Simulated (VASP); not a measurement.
# La2AlCo2C (P4mm) in VASP: further runs

La2AlCo2C is run at these levels: PBE; tasks: single point, relaxation of shape and atoms at fixed volume.

All numbers are computed with VASP 6.6.1; they aren't measurements. Logs are shortened: lines on timing, memory, paths and dates and some standing lists are left out, and cuts for length are marked.

### Step 1. The cell of the first run

It takes space group P4mm (No. 99, tetragonal). Conventional cell: a = 3.616 Å, b = 3.616 Å, c = 9.101 Å, α = 90.00°, β = 90.00°, γ = 90.00°. Within 4.1 Å of La (site symmetry 4mm) lie 4 Al at 3.10 Å and 4 La at 3.62 Å and 4 Co at 3.76 Å and 1 C at 4.05 Å. La (site symmetry 4mm) has 4 Co at 2.86 Å and 4 C at 2.94 Å and 4 La at 3.62 Å and 1 Al at 3.76 Å within 3.8 Å. Al (site symmetry 4mm) has 4 Co at 2.38 Å and 4 La at 3.10 Å within 3.1 Å. Co (site symmetry 2mm) has 2 C at 1.96 Å and 2 Al at 2.38 Å and 4 Co at 2.56 Å within 2.6 Å. C (site symmetry 4mm) has 4 Co at 1.96 Å within 2.6 Å.

### Step 2. Single point, PBE

File INCAR:

```
SYSTEM = La2AlCo2C
ALGO = Fast
EDIFF = 1E-6
ENCUT = 520
GGA = PE
ISIF = 2
ISMEAR = 0
LASPH = .True.
LCHARG = .False.
LREAL = .False.
LWAVE = .False.
NBANDS = 32
NELM = 100
PREC = Accurate
SIGMA = 0.1
```

File KPOINTS:

```
k-points
0
Gamma
  8 8 4
  0 0 0
```

File POSCAR:

```
La2AlCo2C
1.0
    3.6160858066      0.0000000000      0.0000000000
    0.0000000000      3.6160858066      0.0000000000
    0.0000000000      0.0000000000      9.1005111359
La Al Co C
2 1 2 1
Direct
    0.0000000000      0.0000000000      0.3278782759
    0.5000000000      0.5000000000      0.7225077040
    0.5000000000      0.5000000000      0.1354532134
    0.5000000000      0.0000000000      0.9658695421
    0.0000000000      0.5000000000      0.9658695421
    0.0000000000      0.0000000000      0.8824216926
```

Potentials or basis: VASP PAW PBE potentials, release 64 (La, Al, Co, C).

Command:

```console
$ cat potpaw_PBE.64/La/POTCAR potpaw_PBE.64/Al/POTCAR potpaw_PBE.64/Co/POTCAR potpaw_PBE.64/C/POTCAR > POTCAR
$ mpirun -np 1 vasp_std > vasp.out
```

OUTCAR:

```text
SYSTEM = La2AlCo2C
   EDIFF = 1E-6
   ENCUT = 520
   GGA = PE
   ISIF = 2
   ISMEAR = 0
   LASPH = .True.
   LREAL = .False.
   NELM = 100
   PREC = Accurate

 ion  position               nearest neighbor table
   1  0.000  0.000  0.328-   3 3.10   3 3.10   3 3.10   3 3.10
   2  0.500  0.500  0.723-   4 2.86   5 2.86   4 2.86   5 2.86
   3  0.500  0.500  0.135-   4 2.38   5 2.38   4 2.38   5 2.38   1 3.10   1 3.10   1 3.10   1 3.10

   4  0.500  0.000  0.966-   6 1.96   6 1.96   3 2.38   3 2.38   5 2.56   5 2.56   5 2.56   5 2.56
                             2 2.86   2 2.86
   5  0.000  0.500  0.966-   6 1.96   6 1.96   3 2.38   3 2.38   4 2.56   4 2.56   4 2.56   4 2.56
                             2 2.86   2 2.86
   6  0.000  0.000  0.882-   4 1.96   5 1.96   5 1.96   4 1.96

  LATTYP: Found a simple tetragonal cell.
 ALAT       =     3.6160858066
 C/A-ratio  =     2.5166745544

  Lattice vectors:

 A1 = (   3.6160858066,   0.0000000000,   0.0000000000)
 A2 = (   0.0000000000,   3.6160858066,   0.0000000000)
 A3 = (   0.0000000000,   0.0000000000,   9.1005111359)

Analysis of symmetry for initial positions (statically):
=====================================================================
 Subroutine PRICEL returns:
 Original cell was already a primitive cell.

 Routine SETGRP: Setting up the symmetry group for a
 simple tetragonal supercell.

 Subroutine GETGRP returns: Found  8 space group operations
 (whereof  8 operations were pure point group operations)
 out of a pool of 16 trial point group operations.

The static configuration has the point symmetry C_4v.

Analysis of symmetry for dynamics (positions and initial velocities):
=====================================================================
 Subroutine PRICEL returns:
 Original cell was already a primitive cell.

 Routine SETGRP: Setting up the symmetry group for a
 simple tetragonal supercell.

 Subroutine GETGRP returns: Found  8 space group operations
 (whereof  8 operations were pure point group operations)
 out of a pool of 16 trial point group operations.

The dynamic configuration has the point symmetry C_4v.

 Subroutine INISYM returns: Found  8 space group operations
 (whereof  8 operations are pure point group operations),
 and found     1 'primitive' translations

----------------------------------------------------------------------------------------

                                     Primitive cell

  volume of cell :     118.9990

  direct lattice vectors                    reciprocal lattice vectors
     3.616085807  0.000000000  0.000000000     0.276542110  0.000000000  0.000000000
     0.000000000  3.616085807  0.000000000     0.000000000  0.276542110  0.000000000
     0.000000000  0.000000000  9.100511136     0.000000000  0.000000000  0.109883938

  length of vectors
     3.616085807  3.616085807  9.100511136     0.276542110  0.276542110  0.109883938

  position of ions in fractional coordinates (direct lattice)
     0.000000000  0.000000000  0.327878276
     0.500000000  0.500000000  0.722507704
     0.500000000  0.500000000  0.135453213
     0.500000000  0.000000000  0.965869542
     0.000000000  0.500000000  0.965869542
     0.000000000  0.000000000  0.882421693

  ion indices of the primitive-cell ions
   primitive index   ion index
                 1           1
                 2           2
                 3           3
                 4           4
                 5           5
                 6           6

----------------------------------------------------------------------------------------

 KPOINTS: k-points

Automatic generation of k-mesh.
 Grid dimensions read from file:
 generate k-points for:    8    8    4

 Generating k-lattice:

  Cartesian coordinates                     Fractional coordinates (reciprocal lattice)
     0.034567764  0.000000000  0.000000000     0.125000000  0.000000000  0.000000000
     0.000000000  0.034567764  0.000000000     0.000000000  0.125000000  0.000000000
     0.000000000  0.000000000  0.027470984     0.000000000  0.000000000  0.250000000

  Length of vectors
     0.034567764  0.034567764  0.027470984

  Shift w.r.t. Gamma in fractional coordinates (k-lattice)
     0.000000000  0.000000000  0.000000000

 Subroutine IBZKPT returns following result:
 ===========================================

 Found     45 irreducible k-points:

 Following reciprocal coordinates:
            Coordinates               Weight
  0.000000  0.000000  0.000000      1.000000
  0.125000  0.000000  0.000000      4.000000
  0.250000  0.000000  0.000000      4.000000
  0.375000  0.000000  0.000000      4.000000
  0.500000  0.000000  0.000000      2.000000
  0.125000  0.125000  0.000000      4.000000
[... 16 lines left out ...]
  0.375000  0.125000  0.250000     16.000000
  0.500000  0.125000  0.250000      8.000000
 [... further k-points ...]
   k-points           NKPTS =     45   k-points in BZ     NKDIM =     45   number of bands    NBANDS=     32
   number of dos      NEDOS =    301   number of ions     NIONS =      6
   total plane-waves  NPLWV =  54880
   dimension x,y,z NGX =    28 NGY =   28 NGZ =   70
   dimension x,y,z NGXF=    56 NGYF=   56 NGZF=  140
   ions per type =               2   1   2   1
   NGX,Y,Z   is equivalent  to a cutoff of  12.87, 12.87, 12.79 a.u.
   NGXF,Y,Z  is equivalent  to a cutoff of  25.75, 25.75, 25.57 a.u.
 SYSTEM =  La2AlCo2C
   PREC   = accura    normal or accurate (medium, high low for compatibility)
   ISTART =      0    job   : 0-new  1-cont  2-samecut
   ICHARG =      2    charge: 1-file 2-atom 10-const
   ISPIN  =      1    spin polarized calculation?
   LNONCOLLINEAR =      F non collinear calculations
   LSORBIT =      F    spin-orbit coupling
   LASPH  =      T    aspherical Exc in radial PAW
   ENCUT  =  520.0 eV  38.22 Ry    6.18 a.u.   6.72  6.72 16.92*2*pi/ulx,y,z
   NELM   =    100;   NELMIN=  2; NELMDL= -5     # of ELM steps
   EDIFF  = 0.1E-05   stopping-criterion for ELM
   LREAL  =      F    real-space projection
   EDIFFG = 0.1E-04   stopping-criterion for IOM
   NSW    =      0    number of steps for IOM
   IBRION =     -1    ionic relax: 0-MD 1-quasi-New 2-CG
   NFREE  =      0    steps in history (QN), initial steepest desc. (CG)
   ISIF   =      2    stress and relaxation
   ISYM   =      2    0-nonsym 1-usesym 2-fastsym
   POTIM  = 0.5000    time-step for ionic-motion
   TEBEG  =    0.0;   TEEND  =   0.0 temperature during run
   PSTRESS=    0.0 pullay stress
   NELECT =      47.0000    total number of electrons
   NUPDOWN=      -1.0000    fix difference up-down
   EMIN   =  10.00;   EMAX   =-10.00  energy-range for DOS
   EFERMI =   0.00;   METHOD = LEGACY
   ISMEAR =     0;   SIGMA  =   0.10  broadening in eV -4-tet -1-fermi 0-gaus
   EFERMI_NEDOS =   21; number of points for ismear=-14 and -15
   IALGO  =     68    algorithm
   IMIX   =      4    mixing-type and parameters
     AMIX     =   0.40;   BMIX     =  1.00
     AMIX_MAG =   1.60;   BMIX_MAG =  1.00
  volume/ion in A,a.u.               =      19.83       133.84
  Fermi-wavevector in a.u.,A,eV,Ry     =   1.201138  2.269822 19.629579  1.442733
  Thomas-Fermi vector in A             =   2.336955
   LORBIT       =      0    0 simple, 1 ext, 2 COOP (PROOUT), +10 PAW based schemes
   GGA     = PE    functional components
   LHFCALC =     F    Hartree Fock is set to
   AEXX    =    0.0000 exact exchange contribution
   IVDW    =     0    specifies the selected vdW correction
   LEPSILON=     F    determine dielectric tensor
   LRPA    =     F    only Hartree local field effects (RPA)
 non-spin polarized calculation
 RMM-DIIS sequential band-by-band and
 Gauss-broadening in eV      SIGMA  =   0.10
  energy-cutoff  :      520.00
  volume of cell :      119.00
 maximum number of plane-waves:      3241
 NGX is ok and might be reduce to    28

 number of electron      47.0000016 magnetization

 Free energy of the ion-electron system (eV)
  ---------------------------------------------------
  ext. energy  EPLUGINS =         0.00000000
  ---------------------------------------------------
  free energy    TOTEN  =       -38.01939962 eV

  energy without entropy =      -37.99869053  energy(sigma->0) =      -38.00904508

 E-fermi :   8.0310     XC(G=0): -10.4094

 val. band max:        8.0247981186   @ k =   0.3750   0.1250   0.5000
 cond. band min:       8.0370168756   @ k =   0.2500   0.0000   0.5000
 fundamental gap:      0.0122187570
 Fermi energy:         8.0309640766

 k-point     1 :       0.0000    0.0000    0.0000
  band No.  band energies     occupation
      1     -24.6985      2.00000
      2     -24.5705      2.00000
      3      -8.6565      2.00000
      4      -8.4027      2.00000
      5      -7.9534      2.00000
      6      -7.9534      2.00000
[... 24 lines left out ...]
     31       9.9794      0.00000
     32      10.2086      0.00000

 k-point     2 :       0.1250    0.0000    0.0000
  band No.  band energies     occupation
      1     -24.6839      2.00000
      2     -24.5558      2.00000
      3      -8.6204      2.00000
      4      -8.3954      2.00000
      5      -8.1178      2.00000
      6      -8.0720      2.00000
[... 24 lines left out ...]
     31      10.0275      0.00000
     32      10.0906      0.00000
[... 733 lines left out ...]
     31       9.9614      0.00000
     32      10.0288      0.00000

 k-point    24 :       0.5000    0.1250    0.2500
  band No.  band energies     occupation
      1     -24.5835      2.00000
      2     -24.4540      2.00000
      3      -8.9972      2.00000
      4      -8.9799      2.00000
      5      -8.3176      2.00000
      6      -8.3031      2.00000
[... 24 lines left out ...]
     31       9.9965      0.00000
     32      10.0940      0.00000

 [... further k-points ...]

------------------------ aborting loop because EDIFF is reached ----------------------------------------

  FORCE on cell =-STRESS in cart. coord.  units (eV):
  Direction    XX          YY          ZZ          XY          YZ          ZX
  --------------------------------------------------------------------------------------
  -------------------------------------------------------------------------------------
  Total        0.8149904      0.8149904      0.6695039      0.0000000      0.0000000      0.0000000
  in kB       10.9728597     10.9728597      9.0140603      0.0000000      0.0000000      0.0000000
  external PRESSURE =      10.3199266 kB  Pullay stress =       0.0000000 kB

 VOLUME and BASIS-vectors are now :
 -----------------------------------------------------------------------------
  energy-cutoff  :      520.00
  volume of cell :      119.00
      direct lattice vectors                 reciprocal lattice vectors
     3.616085807  0.000000000  0.000000000     0.276542110  0.000000000  0.000000000
     0.000000000  3.616085807  0.000000000     0.000000000  0.276542110  0.000000000
     0.000000000  0.000000000  9.100511136     0.000000000  0.000000000  0.109883938

 POSITION                                       TOTAL-FORCE (eV/Angst)
 -----------------------------------------------------------------------------------
      0.00000      0.00000      2.98386         0.000000     -0.000000      0.014336
      1.80804      1.80804      6.57519         0.000000     -0.000000      0.029360
      1.80804      1.80804      1.23269         0.000000     -0.000000     -0.013365
      1.80804      0.00000      8.78991         0.000000     -0.000000      0.003844
      0.00000      1.80804      8.78991         0.000000      0.000000      0.003844
      0.00000      0.00000      8.03049         0.000000     -0.000000     -0.038019
 -----------------------------------------------------------------------------------
    total drift:                                0.000000      0.000000      0.009161

  FREE ENERGIE OF THE ION-ELECTRON SYSTEM (eV)
  ---------------------------------------------------
  free  energy   TOTEN  =       -38.0193996201 eV

  energy  without entropy=      -37.9986905304  energy(sigma->0) =      -38.00904508
```

Run time: 16 min. Hardware: 1 thread of Oxide Virtual Turin-like, shared host; peak memory 0.35 GiB.

Results:

| Property | Result |
| --- | --- |
| Free energy | -38.0194 eV |
| Pressure | 1.0 GPa |
| Largest force | 0.038 eV/Å |
| Band gap on the k mesh | zero (an odd number of electrons rules out a gap without spin polarisation) |

Forces on the atoms (eV/Å):
```
La   0.000  0.000  0.014
La   0.000  0.000  0.029
Al   0.000  0.000 -0.013
Co   0.000  0.000  0.004
Co   0.000  0.000  0.004
C    0.000  0.000 -0.038
```

Levels at points of the mesh, in eV from the Fermi level:
| k point | band 20 | band 21 | band 22 | band 23 | band 24 | band 25 | band 26 | band 27 | band 28 | band 29 |
| --- | --- | --- | --- | --- | --- | --- | --- | --- | --- | --- |
| (0.00, 0.00, 0.00) | -0.47 | -0.45 | -0.37 | 0.05 | 0.05 | 0.34 | 0.37 | 0.41 | 1.79 | 1.94 |
| (0.50, 0.00, 0.00) | -1.21 | -1.13 | -0.86 | -0.28 | 0.30 | 0.52 | 0.89 | 1.53 | 1.58 | 1.62 |
| (0.50, 0.50, 0.00) | -1.20 | -0.68 | -0.68 | -0.66 | -0.65 | 0.42 | 0.42 | 1.32 | 1.42 | 1.43 |
| (0.00, 0.00, 0.50) | -0.63 | -0.40 | -0.36 | 0.07 | 0.07 | 0.37 | 0.57 | 0.76 | 1.61 | 1.86 |
| (0.50, 0.00, 0.50) | -1.14 | -1.12 | -0.62 | -0.03 | 0.14 | 0.21 | 0.69 | 1.61 | 1.62 | 1.63 |
| (0.50, 0.50, 0.50) | -1.40 | -1.09 | -1.09 | -0.66 | -0.65 | 0.81 | 1.42 | 1.50 | 1.58 | 1.58 |

Caveat: spin-orbit coupling is left out, which moves the levels of the heavy elements; the run has no spin polarisation.

### Step 3. Relaxation of shape and atoms at fixed volume, PBE (19.24 Å³/atom)

This run uses another cell than the first one, of 19.24 Å³/atom.

File INCAR:

```
SYSTEM = La2AlCo2C
PREC = Accurate ; ENCUT = 600
EDIFF = 1E-7 ; ISMEAR = 0
SIGMA = 0.1 ; LREAL = .False.
LASPH = .True. ; NELM = 80
ALGO = Fast ; ISIF = 4
LWAVE = .False. ; LCHARG = .False.
GGA = PE ; IBRION = 2
NSW = 50 ; EDIFFG = -0.01
```

File KPOINTS:

```
regular mesh
0
Gamma
  8 8 4
  0 0 0
```

File POSCAR:

```
La2AlCo2C
1.0
    3.5793518065      0.0000000000      0.0000000000
    0.0000000000      3.5793518065      0.0000000000
    0.0000000000      0.0000000000      9.0088521773
La Al Co C
2 1 2 1
Direct
    0.0000000000      0.0000000000      0.3278426803
    0.5000000000      0.5000000000      0.7224947589
    0.5000000000      0.5000000000      0.1354318575
    0.5000000000      0.0000000000      0.9659004264
    0.0000000000      0.5000000000      0.9659004264
    0.0000000000      0.0000000000      0.8824298204
```

Potentials or basis: VASP PAW PBE potentials, release 64 (La, Al, Co, C).

Command:

```console
$ cat potpaw_PBE.64/La/POTCAR potpaw_PBE.64/Al/POTCAR potpaw_PBE.64/Co/POTCAR potpaw_PBE.64/C/POTCAR > POTCAR
$ mpirun -np 1 vasp_std > vasp.out
```

It took 68 min on 1 thread of Oxide Virtual Turin-like, shared host; peak memory 0.39 GiB.

Results (log left out):

| Quantity | Value |
| --- | --- |
| Free energy | -38.0042 eV |
| Energy gained by relaxing | 2.8 meV/atom |
| Ionic steps | 9 |
| Pressure after relaxing | 1.5 GPa |
| Largest force after relaxing | 0.007 eV/Å |
| Band gap on the k mesh | zero (an odd number of electrons rules out a gap without spin polarisation) |

Forces in eV/Å, atoms in the order of the input:
```
La   0.000  0.000  0.007
La   0.000  0.000 -0.005
Al   0.000  0.000  0.005
Co   0.000  0.000 -0.003
Co   0.000  0.000 -0.003
C    0.000  0.000 -0.001
```

The path:
| step | energy change (eV) | largest force (eV/Å) | pressure (GPa) | volume (Å³) |
| --- | --- | --- | --- | --- |
| 1 | 0.0000 | 0.2745 | 3.11 | 115.42 |
| 2 | -0.0090 | 0.1279 | 2.62 | 115.42 |
| 3 | -0.0128 | 0.1356 | 1.91 | 115.42 |
| 4 | -0.0158 | 0.0775 | 1.65 | 115.42 |
| 5 | -0.0164 | 0.0720 | 1.50 | 115.42 |
| 6 | -0.0168 | 0.0218 | 1.50 | 115.42 |
| 7 | -0.0169 | 0.0153 | 1.50 | 115.42 |
| 8 | -0.0169 | 0.0155 | 1.50 | 115.42 |
| 9 | -0.0170 | 0.0075 | 1.51 | 115.42 |

Final structure:
```cif
data_structure
_symmetry_space_group_name_H-M 'P 1'
_symmetry_Int_Tables_number 1
_cell_length_a 3.6019
_cell_length_b 3.6019
_cell_length_c 8.8966
_cell_angle_alpha 90.000
_cell_angle_beta 90.000
_cell_angle_gamma 90.000
_cell_volume 115.42
loop_
_atom_site_label
_atom_site_type_symbol
_atom_site_fract_x
_atom_site_fract_y
_atom_site_fract_z
_atom_site_occupancy
La1 La 0.00000 0.00000 0.33230 1
La2 La 0.50000 0.50000 0.71840 1
Al1 Al 0.50000 0.50000 0.13848 1
Co1 Co 0.50000 0.00000 0.96591 1
Co2 Co 0.00000 0.50000 0.96591 1
C1 C 0.00000 0.00000 0.87900 1
```

Levels at points of the mesh, in eV from the Fermi level:
```tsv
k point	band 22	band 23	band 24	band 25	band 26	band 27
(0.00, 0.00, 0.00)	-0.36	0.04	0.04	0.33	0.38	0.43
(0.50, 0.00, 0.00)	-0.90	-0.34	0.31	0.55	0.95	1.56
(0.50, 0.50, 0.00)	-0.67	-0.67	-0.67	0.37	0.37	1.34
(0.00, 0.00, 0.50)	-0.29	0.07	0.07	0.38	0.62	0.83
(0.50, 0.00, 0.50)	-0.65	-0.04	0.14	0.21	0.69	1.61
(0.50, 0.50, 0.50)	-1.16	-0.67	-0.67	0.83	0.83	1.44
```

Caveat: spin-orbit coupling is left out, which moves the levels of the heavy elements; the run has no spin polarisation.
